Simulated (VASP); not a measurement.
Crystal: Be3CdS4.

```
CELL_PARAMETERS angstrom
5.11000 0.00000 0.00000
0.00000 5.11000 0.00000
0.00000 0.00000 5.11000
ATOMIC_POSITIONS crystal
Be 0.00000 0.50000 0.50000
Be 0.50000 0.00000 0.50000
Be 0.50000 0.50000 0.00000
Cd 0.00000 0.00000 0.00000
S 0.72300 0.72300 0.27700
S 0.27700 0.27700 0.27700
S 0.72300 0.27700 0.72300
S 0.27700 0.72300 0.72300
```

```yaml
Program: VASP 6.6.1
Task: relaxation of cell and atoms
Functional: PBE
Potentials_or_basis: VASP PAW PBE potentials, release 64 (Be, Cd, S)
Cutoff: 600 eV
k_mesh: 3 × 3 × 3
Occupations: gaussian, width 0.15 eV
Spin: no spin polarisation
```

At the start: pressure 2.1 GPa; volume 16.68 Å³/atom.

Problem. Where does the relaxation end?

Solution. Over 4 steps the energy falls by 4.4 meV/atom and the volume is 17.13 Å³/atom (+2.7 %); space group P-43m (No. 215, to 0.1 Å) before and after.

The path:
```tsv
step	energy change (eV)	largest force (eV/Å)	pressure (GPa)	volume (Å³)
1	0.0000	0.3061	2.08	133.43
2	-0.0329	0.1023	-0.43	137.66
3	-0.0331	0.1169	-0.26	137.34
4	-0.0349	0.0084	-0.01	137.01
```

Final structure:
```
CELL_PARAMETERS angstrom
5.15527 0.00000 0.00000
0.00000 5.15527 0.00000
0.00000 0.00000 5.15527
ATOMIC_POSITIONS crystal
Be 0.00000 0.50000 0.50000
Be 0.50000 0.00000 0.50000
Be 0.50000 0.50000 0.00000
Cd 0.00000 0.00000 0.00000
S 0.72524 0.72524 0.27476
S 0.27476 0.27476 0.27476
S 0.72524 0.27476 0.72524
S 0.27476 0.72524 0.72524
```

The PBE cell relaxation behind this (8 atoms in its input) took 96 s (wall time) on one MPI rank of Intel Xeon (Emerald Rapids). The command was `mpirun -np 1 vasp_std > vasp.out`. The host was shared with other jobs.
